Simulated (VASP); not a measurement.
Input of a VASP 6.6.1 run:

The input INCAR:

```
ALGO = Normal ; EDIFF = 1E-6
ENCUT = 600 ; GGA = PE
GGA_COMPAT = F ; ISIF = 2
ISMEAR = 0 ; LASPH = T
LCHARG = F ; LREAL = F
LWAVE = F ; NBANDS = 23
NELM = 120 ; PREC = Accurate
SIGMA = 0.2
```

File KPOINTS:

```
k-points
0
Gamma
  5 5 5
```

File POSCAR:

```
MgSi4N2
1.0
   -2.3220344149      2.3220344149      4.8509964274
    2.3220344149     -2.3220344149      4.8509964274
    2.3220344149      2.3220344149     -4.8509964274
Mg Si N
1 4 2
Direct
    0.7500000000      0.2500000000      0.5000000000
    0.2260447455      0.0870815820      0.4920211231
    0.9129184180      0.4049395411      1.1389631635
    0.5950604589      0.7340236224      0.5079788769
    0.2659763776      0.7739552545     -0.1389631635
    0.5000000000      0.5000000000      0.0000000000
    0.2500000000      0.7500000000      0.5000000000
```

Potentials or basis: VASP PAW PBE potentials, release 64 (Mg, Si, N).

Command:

```sh
$ cat potpaw_PBE.64/Mg/POTCAR potpaw_PBE.64/Si/POTCAR potpaw_PBE.64/N/POTCAR > POTCAR
$ mpirun -np 1 vasp_std > vasp.out
```

Predict the largest force.

0.019 eV/Å.

Predict the pressure.

0.0 GPa.

Predict the band gap on the k mesh.

0.16 eV (least direct gap 0.51 eV).

Forces on the atoms (eV/Å):
```
Mg   0.000  0.000  0.000
Si   0.003 -0.001  0.019
Si  -0.001 -0.003 -0.019
Si  -0.003  0.001  0.019
Si   0.001  0.003 -0.019
N    0.000  0.000  0.000
N    0.000  0.000  0.000
```

A k mesh can miss the band edges.

The PBE single point behind this (7 atoms in its input) took 2 min (wall time) on one MPI rank of Intel Xeon 8481C. The host was shared with other jobs.
